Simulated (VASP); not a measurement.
# Be (I4_1/amd) in VASP: further runs, part 2 of 2

VASP 6.6.1.

### Step 5. Relaxation of cell and atoms, PBEsol, target pressure 290 GPa, at which the enthalpy is minimised

File INCAR:

```
  PREC = Accurate
  ENCUT = 600
  EDIFF = 1E-6
  ISMEAR = -1
  SIGMA = 0.05
  LREAL = False
  LASPH = True
  NELM = 80
  ALGO = Normal
  ISIF = 3
  LWAVE = False
  LCHARG = False
  GGA = PS
  IBRION = 2
  NSW = 32
  EDIFFG = -0.005
  PSTRESS = 2900.0
```

File KPOINTS:

```
Automatic mesh
0
Gamma
  26 26 26
```

File POSCAR:

```
Be
1.0
   -1.5312638822      1.5312638822      0.8414181444
    1.5312638822     -1.5312638822      0.8414181444
    1.5312638822      1.5312638822     -0.8414181444
Be
2
Direct
   -0.3750000000     -0.1250000000     -0.2500000000
    0.3750000000      0.1250000000      0.2500000000
```

Potentials or basis: VASP PAW PBE potentials, release 64 (Be).

Started as:

```bash
$ cat potpaw_PBE.64/Be/POTCAR > POTCAR
$ mpirun -np 1 vasp_std > vasp.out
```

OUTCAR:

```text
PREC = Accurate
   ENCUT = 600
   EDIFF = 1E-6
   ISMEAR = -1
   LREAL = False
   LASPH = True
   NELM = 80
   ISIF = 3
   GGA = PS
   IBRION = 2
   NSW = 32
   EDIFFG = -0.005
   PSTRESS = 2900.0

 ion  position               nearest neighbor table
   1  0.625  0.875  0.750-   2 1.59   2 1.59   2 1.59   2 1.59   2 1.98   2 1.98   2 1.98   2 1.98

   2  0.375  0.125  0.250-   1 1.59   1 1.59   1 1.59   1 1.59   1 1.98   1 1.98   1 1.98   1 1.98

  LATTYP: Found a body centered tetragonal cell.
 ALAT       =     3.0625277644
 C/A-ratio  =     0.5494925820

  Lattice vectors:

 A1 = (  -1.5312638822,   1.5312638822,   0.8414181444)
 A2 = (   1.5312638822,  -1.5312638822,   0.8414181444)
 A3 = (   1.5312638822,   1.5312638822,  -0.8414181444)
[... 252 lines left out ...]

 number of electron       4.0000000 magnetization

 Free energy of the ion-electron system (eV)
  ---------------------------------------------------
  ext. energy  EPLUGINS =         0.00000000
  ---------------------------------------------------
  free energy    TOTEN  =        -1.39328999 eV

  energy without entropy =       -1.39135758  energy(sigma->0) =       -1.39232379

 E-fermi :  15.7733     XC(G=0): -13.1303

 val. band max:       15.7716637449   @ k =  -0.1538   0.5000   0.0769
 cond. band min:      15.7933724175   @ k =  -0.2308  -0.2308   0.0385
 fundamental gap:      0.0217086725
 Fermi energy:        15.7732927267

 k-point     1 :       0.0000    0.0000    0.0000
  band No.  band energies     occupation
      1      -0.6602      2.00000
      2      16.7759      0.00000
      3      16.7759      0.00000
      4      24.9102      0.00000
      5      35.9834      0.00000
      6      43.6301      0.00000
[... 199 lines left out ...]
 k-point    24 :       0.3846    0.0385    0.0000
  band No.  band energies     occupation
      1       5.1696      2.00000
      2      15.3795      1.99924
      3      18.4927      0.00000
      4      21.3324      0.00000
      5      25.8458      0.00000
      6      28.9162      0.00000

 [... further k-points ...]
[... 5 lines left out ...]
  --------------------------------------------------------------------------------------
  -------------------------------------------------------------------------------------
  Total       14.3450781     14.3450781     14.3347460     -0.0000000      0.0000000     -0.0000000
  in kB     2900.7626203   2900.7626203   2898.6733357     -0.0000000      0.0000000     -0.0000000
  external PRESSURE =       0.0661921 kB  Pullay stress =    2900.0000000 kB
[... 21 lines left out ...]
  energy  without entropy=       -1.3913575816  energy(sigma->0) =       -1.39232379

  enthalpy is  TOTEN    =        12.9480167737 eV   P V=       14.3413067648

 reached required accuracy - stopping structural energy minimisation
```

OSZICAR:

```text
N       E                     dE             d eps       ncg     rms          rms(c)
DAV:   1     0.729543434393E+01    0.72954E+01   -0.23244E+03 16134   0.687E+02
DAV:   2    -0.147598298486E+01   -0.87714E+01   -0.82826E+01 22584   0.106E+02
DAV:   3    -0.151524651168E+01   -0.39264E-01   -0.37792E-01 21234   0.575E+00
DAV:   4    -0.151529777081E+01   -0.51259E-04   -0.51260E-04 23592   0.118E-01
[... 13 lines left out ...]
       N       E                     dE             d eps       ncg     rms          rms(c)
DAV:   1    -0.139330835319E+01    0.11276E+00   -0.19803E-03 17628   0.675E-01    0.277E-02
DAV:   2    -0.139329482051E+01    0.13533E-04   -0.45031E-06 25284   0.274E-02    0.171E-02
DAV:   3    -0.139329013453E+01    0.46860E-05   -0.21257E-06 17898   0.278E-02    0.572E-04
DAV:   4    -0.139328999116E+01    0.14337E-06   -0.73943E-09  9906   0.137E-03
   3 F= 0.12948017E+02 E0= 0.12948983E+02  d E =-.327871E-03
```

CONTCAR:

```text
Be
   1.00000000000000
    -1.5333900824578031    1.5333900824578031    0.8424342567636117
     1.5333900824578031   -1.5333900824578031    0.8424342567636117
     1.5333900824578031    1.5333900824578031   -0.8424342567636117
  Be
     2
Direct
     0.6250000000000000    0.8750000000000000    0.7500000000000000
     0.3750000000000000    0.1250000000000000    0.2500000000000000

  0.00000000E+00  0.00000000E+00  0.00000000E+00
  0.00000000E+00  0.00000000E+00  0.00000000E+00
```

Wall time 47 s (1 thread of Intel Xeon 6975P-C (Granite Rapids), shared host); peak memory 0.19 GiB.

What came out:

* Free energy: -1.3933 eV
* Relaxed volume: 3.96 Å³/atom
* Relaxed cell: a = 2.326 Å, b = 2.326 Å, c = 2.326 Å, α = 97.53°, β = 97.53°, γ = 137.54°
* Space group after relaxing (to 0.1 Å): I4_1/amd (No. 141)
* Energy change on relaxing (the run minimises the enthalpy): -28.7 meV/atom
* Ionic steps: 3
* Pressure after relaxing: 290.0 GPa
* Band gap on the k mesh: zero (bands 2 and 3 overlap by 10.20 eV)

Step by step:
```csv
step,energy change (eV),largest force (eV/Å),pressure (GPa),volume (Å³)
1,0.0000,0.0000,293.35,7.89
2,-0.1701,0.0000,283.46,7.99
3,-0.0573,0.0000,290.01,7.92
```

Final structure:
```
Be
1.0
    -1.53339    1.53339    0.84243
     1.53339   -1.53339    0.84243
     1.53339    1.53339   -0.84243
Be
2
Direct
  0.62500 0.87500 0.75000
  0.37500 0.12500 0.25000
```

Caveat: the cell is relaxed towards a set pressure, so the run minimises the enthalpy, not the energy; the PAW data sets were made with another functional, which shifts forces and pressure a little.

### Step 6. Summary

| task | cell | cutoff (eV) | gap on the mesh (eV) | pressure (GPa) |
| --- | --- | --- | --- | --- |
| single point | a = 2.323 Å, angles 97.5, 97.5, 137.5°, 2 atoms | 520 | none | 293.4 |
| single point | a = 2.322 Å, angles 97.5, 97.5, 137.5°, 2 atoms | 520 | none | 294.3 |
| relaxation of cell and atoms | relaxed to 290 GPa from a = 2.299 Å, angles 97.5, 97.5, 137.5°, 2 atoms | 600 | none | 290.0 |
| relaxation of cell and atoms | relaxed to 290 GPa from a = 2.323 Å, angles 97.5, 97.5, 137.5°, 2 atoms | 600 | none | 290.0 |

Alike in all rows: level PBEsol; potentials or basis VASP PAW PBE potentials, release 64 (Be); no spin polarisation; k mesh 26 × 26 × 26; smearing fermi-dirac 0.05 eV.

Caveats: the PAW data sets were made with another functional, which shifts forces and pressure a little; the cell stands under pressure (at least some runs); the cell is relaxed towards a set pressure, so the run minimises the enthalpy, not the energy (at least some runs).

Absolute energies hang on the potentials; compare differences alone.

The gap in the log of VASP goes by the Fermi energy; the results here count the filled bands.